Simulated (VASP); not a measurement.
# WS2 in VASP: single point with PBEsol

Aim: the single point of WS2 with PBEsol.

Program: VASP 6.6.1. These are calculated values, not measurements. Logs are shortened: lines on timing, memory, paths and dates and some standing lists are left out, and cuts for length are marked.

### Step 1. The cell of the first run

The cell holds a sheet with vacuum, 3 atoms: a = 3.124 Å, b = 3.124 Å, c = 19.145 Å, α = 90.00°, β = 90.00°, γ = 120.00°.

### Step 2. Single point, PBEsol

The input, INCAR:

```
  PREC = Accurate
  ENCUT = 400
  EDIFF = 1E-6
  ISMEAR = 0
  SIGMA = 0.03
  LREAL = False
  LASPH = True
  NELM = 120
  ALGO = Normal
  ISIF = 2
  LWAVE = False
  LCHARG = True
  LDIPOL = True
  IDIPOL = 3
  DIPOL = 0.5 0.5 0.500
  GGA = PS
  LELF = True
  LVHAR = True
  LVACPOTAV = True
  NBANDS = 20
  GGA_COMPAT = False
  NELMDL = -8
```

The input, KPOINTS:

```
Automatic mesh
0
Gamma
  12 12 1
```

The input, POSCAR:

```
WS2
1.0
    3.1238469200      0.0000000000      0.0000000000
   -1.5619234600      2.7053307902      0.0000000000
    0.0000000000      0.0000000000     19.1450426228
S W
2 1
Direct
    0.6666666667      0.3333333333      0.4178627417
    0.6666666667      0.3333333333      0.5821372583
    0.3333333333      0.6666666667      0.5000000000
```

Potentials or basis: VASP PAW PBE potentials, release 64 (S, W_sv).

On the command line:

```
cat potpaw_PBE.64/S/POTCAR potpaw_PBE.64/W_sv/POTCAR > POTCAR
mpirun -np 1 vasp_std > vasp.out
```

OUTCAR:

```text
PREC = Accurate
   ENCUT = 400
   EDIFF = 1E-6
   ISMEAR = 0
   LREAL = False
   LASPH = True
   NELM = 120
   ISIF = 2
   GGA = PS
   NELMDL = -8

 ion  position               nearest neighbor table
   1  0.667  0.333  0.418-   3 2.39   3 2.39   3 2.39
   2  0.667  0.333  0.582-   3 2.39   3 2.39   3 2.39
   3  0.333  0.667  0.500-   1 2.39   2 2.39   1 2.39   2 2.39   1 2.39   2 2.39

  LATTYP: Found a hexagonal cell.
 ALAT       =     3.1238469200
 C/A-ratio  =     6.1286750321

  Lattice vectors:

 A1 = (   3.1238469200,   0.0000000000,   0.0000000000)
 A2 = (  -1.5619234600,   2.7053307902,   0.0000000000)
 A3 = (   0.0000000000,   0.0000000000,  19.1450426228)

Analysis of symmetry for initial positions (statically):
=====================================================================
 Subroutine PRICEL returns:
 Original cell was already a primitive cell.

 Routine SETGRP: Setting up the symmetry group for a
 hexagonal supercell.

 Subroutine GETGRP returns: Found 12 space group operations
 (whereof 12 operations were pure point group operations)
 out of a pool of 24 trial point group operations.

The static configuration has the point symmetry D_3h.

Analysis of symmetry for dynamics (positions and initial velocities):
=====================================================================
 Subroutine PRICEL returns:
 Original cell was already a primitive cell.

 Routine SETGRP: Setting up the symmetry group for a
 hexagonal supercell.

 Subroutine GETGRP returns: Found 12 space group operations
 (whereof 12 operations were pure point group operations)
 out of a pool of 24 trial point group operations.

The dynamic configuration has the point symmetry D_3h.

 Subroutine INISYM returns: Found 12 space group operations
 (whereof 12 operations are pure point group operations),
 and found     1 'primitive' translations

----------------------------------------------------------------------------------------

                                     Primitive cell

  volume of cell :     161.7955

  direct lattice vectors                    reciprocal lattice vectors
     3.123846920  0.000000000  0.000000000     0.320118119  0.184820282  0.000000000
    -1.561923460  2.705330790  0.000000000     0.000000000  0.369640564  0.000000000
     0.000000000  0.000000000 19.145042623     0.000000000  0.000000000  0.052232843

  length of vectors
     3.123846920  3.123846920 19.145042623     0.369640564  0.369640564  0.052232843

  position of ions in fractional coordinates (direct lattice)
     0.666666667  0.333333333  0.417862742
     0.666666667  0.333333333  0.582137258
     0.333333333  0.666666667  0.500000000

  ion indices of the primitive-cell ions
   primitive index   ion index
                 1           1
                 2           2
                 3           3

----------------------------------------------------------------------------------------

 KPOINTS: Automatic mesh

Automatic generation of k-mesh.
 Grid dimensions read from file:
 generate k-points for:   12   12    1

 Generating k-lattice:

  Cartesian coordinates                     Fractional coordinates (reciprocal lattice)
     0.026676510  0.015401690  0.000000000     0.083333333 -0.000000000  0.000000000
     0.000000000  0.030803380  0.000000000     0.000000000  0.083333333  0.000000000
     0.000000000  0.000000000  0.052232843     0.000000000  0.000000000  1.000000000

  Length of vectors
     0.030803380  0.030803380  0.052232843

  Shift w.r.t. Gamma in fractional coordinates (k-lattice)
     0.000000000  0.000000000  0.000000000

 Subroutine IBZKPT returns following result:
 ===========================================

 Found     19 irreducible k-points:

 Following reciprocal coordinates:
            Coordinates               Weight
  0.000000  0.000000  0.000000      1.000000
  0.083333 -0.000000  0.000000      6.000000
  0.166667 -0.000000  0.000000      6.000000
  0.250000 -0.000000  0.000000      6.000000
  0.333333 -0.000000  0.000000      6.000000
  0.416667  0.000000  0.000000      6.000000
[... 11 lines left out ...]
  0.333333  0.250000  0.000000     12.000000
  0.333333  0.333333  0.000000      2.000000
   k-points           NKPTS =     19   k-points in BZ     NKDIM =     19   number of bands    NBANDS=     20
   number of dos      NEDOS =    301   number of ions     NIONS =      3
   total plane-waves  NPLWV =  50400
   dimension x,y,z NGX =    20 NGY =   20 NGZ =  126
   dimension x,y,z NGXF=    40 NGYF=   40 NGZF=  252
   ions per type =               2   1
   NGX,Y,Z   is equivalent  to a cutoff of  10.64, 10.64, 10.94 a.u.
   NGXF,Y,Z  is equivalent  to a cutoff of  21.29, 21.29, 21.88 a.u.
 SYSTEM =  unknown system
   PREC   = accura    normal or accurate (medium, high low for compatibility)
   ISTART =      0    job   : 0-new  1-cont  2-samecut
   ICHARG =      2    charge: 1-file 2-atom 10-const
   ISPIN  =      1    spin polarized calculation?
   LNONCOLLINEAR =      F non collinear calculations
   LSORBIT =      F    spin-orbit coupling
   LASPH  =      T    aspherical Exc in radial PAW
   ENCUT  =  400.0 eV  29.40 Ry    5.42 a.u.   5.09  5.09 31.22*2*pi/ulx,y,z
   NELM   =    120;   NELMIN=  2; NELMDL= -8     # of ELM steps
   EDIFF  = 0.1E-05   stopping-criterion for ELM
   LREAL  =      F    real-space projection
   EDIFFG = 0.1E-04   stopping-criterion for IOM
   NSW    =      0    number of steps for IOM
   IBRION =     -1    ionic relax: 0-MD 1-quasi-New 2-CG
   NFREE  =      0    steps in history (QN), initial steepest desc. (CG)
   ISIF   =      2    stress and relaxation
   ISYM   =      2    0-nonsym 1-usesym 2-fastsym
   POTIM  = 0.5000    time-step for ionic-motion
   TEBEG  =    0.0;   TEEND  =   0.0 temperature during run
   PSTRESS=    0.0 pullay stress
   NELECT =      26.0000    total number of electrons
   NUPDOWN=      -1.0000    fix difference up-down
   EMIN   =  10.00;   EMAX   =-10.00  energy-range for DOS
   EFERMI =   0.00;   METHOD = LEGACY
   ISMEAR =     0;   SIGMA  =   0.03  broadening in eV -4-tet -1-fermi 0-gaus
   EFERMI_NEDOS =   21; number of points for ismear=-14 and -15
   IALGO  =     38    algorithm
   IMIX   =      4    mixing-type and parameters
     AMIX     =   0.40;   BMIX     =  1.00
     AMIX_MAG =   1.60;   BMIX_MAG =  1.00
  volume/ion in A,a.u.               =      53.93       363.95
  Fermi-wavevector in a.u.,A,eV,Ry     =   0.890042  1.681935 10.778190  0.792175
  Thomas-Fermi vector in A             =   2.011681
   LORBIT       =      0    0 simple, 1 ext, 2 COOP (PROOUT), +10 PAW based schemes
   GGA     = PS    functional components
   LHFCALC =     F    Hartree Fock is set to
   AEXX    =    0.0000 exact exchange contribution
   IVDW    =     0    specifies the selected vdW correction
   LEPSILON=     F    determine dielectric tensor
   LRPA    =     F    only Hartree local field effects (RPA)
 non-spin polarized calculation
 Gauss-broadening in eV      SIGMA  =   0.03
  energy-cutoff  :      400.00
  volume of cell :      161.80
 maximum number of plane-waves:      2957
   NGX = 11   NGY = 11   NGZ = 63

 dipolmoment           0.000000      0.000000      0.000000 electrons x Angstroem

 number of electron      25.9999999 magnetization

 dipolmoment           0.000000      0.000000     -0.000000 electrons x Angstroem

 Free energy of the ion-electron system (eV)
  ---------------------------------------------------
  ext. energy  EPLUGINS =         0.00000000
  ---------------------------------------------------
  free energy    TOTEN  =       -25.24246158 eV

  energy without entropy =      -25.24246158  energy(sigma->0) =      -25.24246158

 E-fermi :  -1.4052     XC(G=0):  -4.1037

 val. band max:       -1.5936562580   @ k =   0.3333   0.3333   0.0000
 cond. band min:       0.3968699962   @ k =   0.1667   0.1667   0.0000
 fundamental gap:      1.9905262542
 Fermi energy:        -1.4051853913

 k-point     1 :       0.0000    0.0000    0.0000
  band No.  band energies     occupation
      1     -75.4726      2.00000
      2     -39.7696      2.00000
      3     -39.5482      2.00000
      4     -39.5482      2.00000
      5     -16.5640      2.00000
      6     -14.8702      2.00000
[... 12 lines left out ...]
     19       3.8506      0.00000
     20       4.1205      0.00000

 k-point     2 :       0.0833   -0.0000    0.0000
  band No.  band energies     occupation
      1     -75.4711      2.00000
      2     -39.7645      2.00000
      3     -39.5764      2.00000
      4     -39.5547      2.00000
      5     -16.4396      2.00000
      6     -14.8235      2.00000
[... 12 lines left out ...]
     19       3.9941      0.00000
     20       4.5275      0.00000

 k-point     3 :       0.1667   -0.0000    0.0000
  band No.  band energies     occupation
      1     -75.4671      2.00000
      2     -39.7505      2.00000
      3     -39.6527      2.00000
      4     -39.5724      2.00000
      5     -16.0845      2.00000
      6     -14.6907      2.00000
[... 12 lines left out ...]
     19       4.4092      0.00000
     20       5.1595      0.00000

 k-point     4 :       0.2500   -0.0000    0.0000
  band No.  band energies     occupation
      1     -75.4615      2.00000
      2     -39.7554      2.00000
      3     -39.7313      2.00000
      4     -39.5965      2.00000
      5     -15.5546      2.00000
      6     -14.4947      2.00000
[... 314 lines left out ...]
 k-point    18 :       0.3333    0.2500    0.0000
  band No.  band energies     occupation
      1     -75.4484      2.00000
      2     -39.8855      2.00000
      3     -39.7634      2.00000
      4     -39.6857      2.00000
      5     -13.9613      2.00000
      6     -13.8866      2.00000
[... 12 lines left out ...]
     19       6.2811      0.00000
     20       7.6115      0.00000

 k-point    19 :       0.3333    0.3333    0.0000
  band No.  band energies     occupation
      1     -75.4477      2.00000
      2     -39.8528      2.00000
      3     -39.8133      2.00000
      4     -39.6831      2.00000
      5     -13.8549      2.00000
      6     -13.8372      2.00000
[... 12 lines left out ...]
     19       5.6721      0.00000
     20       7.7882      0.00000

------------------------ aborting loop because EDIFF is reached ----------------------------------------

  FORCE on cell =-STRESS in cart. coord.  units (eV):
  Direction    XX          YY          ZZ          XY          YZ          ZX
  --------------------------------------------------------------------------------------
  -------------------------------------------------------------------------------------
  Total        0.8006863      0.8006863      0.2006177      0.0000000      0.0000000     -0.0000000
  in kB        7.9287831      7.9287831      1.9866139      0.0000000      0.0000000     -0.0000000
  external PRESSURE =       5.9480601 kB  Pullay stress =       0.0000000 kB

 VOLUME and BASIS-vectors are now :
 -----------------------------------------------------------------------------
  energy-cutoff  :      400.00
  volume of cell :      161.80
      direct lattice vectors                 reciprocal lattice vectors
     3.123846920  0.000000000  0.000000000     0.320118119  0.184820282  0.000000000
    -1.561923460  2.705330790  0.000000000     0.000000000  0.369640564  0.000000000
     0.000000000  0.000000000 19.145042623     0.000000000  0.000000000  0.052232843

 POSITION                                       TOTAL-FORCE (eV/Angst)
 -----------------------------------------------------------------------------------
      1.56192      0.90178      8.00000        -0.000000     -0.000000     -0.072384
      1.56192      0.90178     11.14504        -0.000000      0.000000      0.072384
     -0.00000      1.80355      9.57252         0.000000      0.000000      0.000000
 -----------------------------------------------------------------------------------
    total drift:                                0.000000     -0.000000     -0.000000

  FREE ENERGIE OF THE ION-ELECTRON SYSTEM (eV)
  ---------------------------------------------------
  free  energy   TOTEN  =       -25.2424615825 eV

  energy  without entropy=      -25.2424615825  energy(sigma->0) =      -25.24246158

 vacuum level on the upper side and lower side of the slab         4.085         4.085
```

Wall time 72 s (1 thread of Intel Xeon 8481C, shared host); peak memory 0.23 GiB.

What came out:

- Free energy: -25.2425 eV
- Largest force: 0.072 eV/Å
- Band gap on the k mesh: 1.99 eV (least direct gap 2.04 eV)

Forces in eV/Å, atoms in the order of the input:
```
S    0.000  0.000 -0.072
S    0.000  0.000  0.072
W    0.000  0.000  0.000
```

Levels at points of the mesh, in eV from the valence-band top:
```csv
k point,band 11,band 12,band 13,band 14,band 15,band 16
"(0.00, 0.00, 0.00)",-1.52,-1.52,-0.22,3.05,3.05,3.20
"(0.50, 0.00, 0.00)",-2.26,-1.13,-0.99,3.11,3.48,4.10
```

Caveat: the PAW data sets were made with another functional, which shifts forces and pressure a little; spin-orbit coupling is left out, which moves the levels of the heavy elements.
